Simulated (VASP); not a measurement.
# GaSb (Imm2) in VASP: further runs, part 2 of 2

VASP 6.6.1.

## Step 4: Single point, PBEsol (strained cell)

INCAR reads:

```
ALGO = Normal
EDIFF = 1E-6
ENCUT = 500
GGA = PS
GGA_COMPAT = F
ISIF = 2
ISMEAR = 0
LASPH = T
LCHARG = F
LREAL = F
LWAVE = F
NBANDS = 16
NELM = 120
PREC = Accurate
SIGMA = 0.1
```

KPOINTS reads:

```
k-points
0
Gamma
  10 10 10
```

POSCAR reads:

```
GaSb
1.0
    0.0160472712      3.0704065832      3.0435138421
    3.0704065832      0.0160472712      3.0435138421
    3.0864538544      3.0864538544      0.0000000000
Ga Sb
1 1
Direct
    0.0007743171      0.0007743171     -0.0007743171
    0.2492256829      0.2492256829      0.2507743171
```

Potentials or basis: VASP PAW PBE potentials, release 64 (Ga_d, Sb).

Started as:

```
$ cat potpaw_PBE.64/Ga_d/POTCAR potpaw_PBE.64/Sb/POTCAR > POTCAR
$ mpirun -np 1 vasp_std > vasp.out
```

OUTCAR:

```text
EDIFF = 1E-6
   ENCUT = 500
   GGA = PS
   ISIF = 2
   ISMEAR = 0
   LASPH = T
   LREAL = F
   NELM = 120
   PREC = Accurate

 ion  position               nearest neighbor table
   1  0.001  0.001  0.999-   2 2.65   2 2.65   2 2.66   2 2.66
   2  0.249  0.249  0.251-   1 2.65   1 2.65   1 2.66   1 2.66

  LATTYP: Found a body centered orthorhombic cell.
 ALAT       =     4.3195163634
 B/A-ratio  =     1.0105077822
 C/A-ratio  =     1.4091919493

  Lattice vectors:

[... 642 lines left out ...]

------------------------ aborting loop because EDIFF is reached ----------------------------------------

  FORCE on cell =-STRESS in cart. coord.  units (eV):
  Direction    XX          YY          ZZ          XY          YZ          ZX
  --------------------------------------------------------------------------------------
  -------------------------------------------------------------------------------------
  Total       -0.1130051     -0.1130051      0.0202882     -0.1431041      0.0000000      0.0000000
  in kB       -3.1551751     -3.1551751      0.5664582     -3.9955576      0.0000000      0.0000000
  external PRESSURE =      -1.9146306 kB  Pullay stress =       0.0000000 kB

 VOLUME and BASIS-vectors are now :
 -----------------------------------------------------------------------------
  energy-cutoff  :      500.00
  volume of cell :       57.38
      direct lattice vectors                 reciprocal lattice vectors
     0.016047271  3.070406583  3.043513842    -0.163700452  0.163700452  0.164283794
     3.070406583  0.016047271  3.043513842     0.163700452 -0.163700452  0.164283794
     3.086453854  3.086453854  0.000000000     0.161998210  0.161998210 -0.164283794

 POSITION                                       TOTAL-FORCE (eV/Angst)
 -----------------------------------------------------------------------------------
      3.08645      3.08645      0.00471        -0.000000     -0.000000      0.000415
      1.54323      1.54323      1.51704         0.000000      0.000000     -0.000415
 -----------------------------------------------------------------------------------
    total drift:                                0.000002      0.000002      0.000034

  FREE ENERGIE OF THE ION-ELECTRON SYSTEM (eV)
  ---------------------------------------------------
  free  energy   TOTEN  =        -8.1522419769 eV

  energy  without entropy=       -8.1520752440  energy(sigma->0) =       -8.15215861
```

OSZICAR:

```text
N       E                     dE             d eps       ncg     rms          rms(c)
DAV:   1     0.806094147402E+02    0.80609E+02   -0.84453E+03  5568   0.136E+03
DAV:   2    -0.190537034014E+01   -0.82515E+02   -0.79139E+02  6584   0.294E+02
DAV:   3    -0.813623110530E+01   -0.62309E+01   -0.62181E+01  6456   0.641E+01
DAV:   4    -0.824878032537E+01   -0.11255E+00   -0.11254E+00  6920   0.970E+00
DAV:   5    -0.825134175220E+01   -0.25614E-02   -0.25614E-02  6888   0.129E+00    0.312E+00
DAV:   6    -0.817769573662E+01    0.73646E-01   -0.83958E-02  7600   0.489E+00    0.182E+00
DAV:   7    -0.815192813158E+01    0.25768E-01   -0.41968E-02  6960   0.184E+00    0.363E-01
DAV:   8    -0.815195602080E+01   -0.27889E-04   -0.47873E-03  7184   0.813E-01    0.100E-01
DAV:   9    -0.815224018408E+01   -0.28416E-03   -0.45667E-04  6280   0.166E-01    0.381E-02
DAV:  10    -0.815223279873E+01    0.73854E-05   -0.19597E-05  7272   0.376E-02    0.114E-02
DAV:  11    -0.815224187992E+01   -0.90812E-05   -0.12406E-05  6320   0.245E-02    0.452E-03
DAV:  12    -0.815224197693E+01   -0.97009E-07   -0.48593E-07  5984   0.706E-03
   1 F= -.81522420E+01 E0= -.81521586E+01  d E =-.166733E-03
```

stdout:

```text
POSCAR found type information on POSCAR GaSb
 POSCAR found :  2 types and       2 ions
 scaLAPACK will be used
 -----------------------------------------------------------------------------
|                                                                             |
|                                                                             |
|     You enforced a specific xc type in the INCAR file but a different       |
|     I HOPE YOU KNOW WHAT YOU ARE DOING!                                     |
|                                                                             |
 -----------------------------------------------------------------------------

 LDA part: xc-table for (Slater+PW92), standard interpolation
 POSCAR, INCAR and KPOINTS ok, starting setup
 FFT: planning ... GRIDC
 FFT: planning ... GRID_SOFT
 FFT: planning ... GRID
 WAVECAR not read
 entering main loop
```

Wall time 2.8 min (1 thread of Intel Xeon 8259CL, shared host); peak memory 0.29 GiB.

Results:

```
Free energy            : -8.1522 eV
Pressure               : -0.2 GPa
Band gap on the k mesh : 0.02 eV
```

Caveat: the cell differs from its parent crystal (strained cell); the smearing spreads over this small gap; semilocal functionals underestimate gaps, and a narrow one can read as zero; the PAW data sets were made with another functional, which shifts forces and pressure a little; spin-orbit coupling is left out, which moves the levels of the heavy elements.

## Step 5: Single point, PBEsol (strained cell)

INCAR reads:

```
SYSTEM = GaSb
PREC = Accurate
ENCUT = 500
EDIFF = 1E-6
ISMEAR = 0
SIGMA = 0.1
LREAL = .False.
LASPH = .True.
NELM = 120
ALGO = Normal
ISIF = 2
LWAVE = .False.
LCHARG = .False.
GGA = PS
NBANDS = 16
GGA_COMPAT = .False.
```

KPOINTS reads:

```
regular mesh
0
Gamma
  10 10 10
  0 0 0
```

POSCAR reads:

```
GaSb
1.0
    0.0158129922      3.0706408622      3.0425916698
    3.0706408622      0.0158129922      3.0425916698
    3.0864538544      3.0864538544      0.0000000000
Ga Sb
1 1
Direct
    0.0007743171      0.0007743171     -0.0007743171
    0.2492256829      0.2492256829      0.2507743171
```

Started as:

```
$ cat potpaw_PBE.64/Ga_d/POTCAR potpaw_PBE.64/Sb/POTCAR > POTCAR
$ mpirun -np 1 vasp_std > vasp.out
```

Run time: 2.6 min. Hardware: 1 thread of Intel Xeon 8259CL, shared host; peak memory 0.29 GiB.

The run converged. Its results:

| Property | Result |
| --- | --- |
| Free energy | -8.1522 eV |
| Pressure | -0.2 GPa |
| Band gap on the k mesh | 0.02 eV |

Stress tensor (GPa, compression positive):
```
-0.31 -0.39  0.00
-0.39 -0.31  0.00
 0.00  0.00  0.08
```

Levels at points of the mesh, in eV from the valence-band top:
```
           k point  band 6  band 7  band 8  band 9  band 10  band 11  band 12  band 13
(0.00, 0.00, 0.00)  -11.51   -0.08   -0.06    0.00     0.02     2.70     2.72     2.79
(0.50, 0.00, 0.00)   -9.87   -6.40   -1.25   -1.15     0.27     3.64     3.71     6.27
(0.50, 0.50, 0.00)   -9.04   -6.82   -2.69   -2.58     0.76     1.12     8.61     8.66
(0.00, 0.00, 0.50)   -9.90   -6.41   -1.17   -1.13     0.37     3.70     3.73     6.32
(0.50, 0.00, 0.50)   -9.07   -6.86   -2.59   -2.58     0.84     1.16     8.61     8.62
```

Caveat: the cell differs from its parent crystal (strained cell); the smearing spreads over this small gap; semilocal functionals underestimate gaps, and a narrow one can read as zero; the PAW data sets were made with another functional, which shifts forces and pressure a little; spin-orbit coupling is left out, which moves the levels of the heavy elements.

## Step 6: Summary

| cell | gap on the mesh (eV) | pressure (GPa) |
| --- | --- | --- |
| a = 4.324, b = 4.324, c = 4.365 Å, angles 59.7, 59.7, 59.8°, 2 atoms, atomic positions A | none | -0.2 |
| a = 4.324, b = 4.324, c = 4.365 Å, angles 59.7, 59.7, 59.9°, 2 atoms, atomic positions A | 0.01 | -0.2 |
| a = 4.323, b = 4.323, c = 4.365 Å, angles 59.7, 59.7, 59.9°, 2 atoms, atomic positions A | 0.02 | -0.2 |
| a = 4.323, b = 4.323, c = 4.365 Å, angles 59.7, 59.7, 60.0°, 2 atoms, atomic positions B | 0.02 | -0.2 |

Alike in all rows: task single point; level PBEsol; potentials or basis VASP PAW PBE potentials, release 64 (Ga_d, Sb); no spin polarisation; k mesh 10 × 10 × 10; cutoff (eV) 500; smearing gaussian 0.1 eV.

Caveats: semilocal functionals underestimate gaps, and a narrow one can read as zero; the PAW data sets were made with another functional, which shifts forces and pressure a little; spin-orbit coupling is left out, which moves the levels of the heavy elements; the smearing spreads over this small gap (at least some runs).

Absolute energies hang on the potentials; compare differences alone.
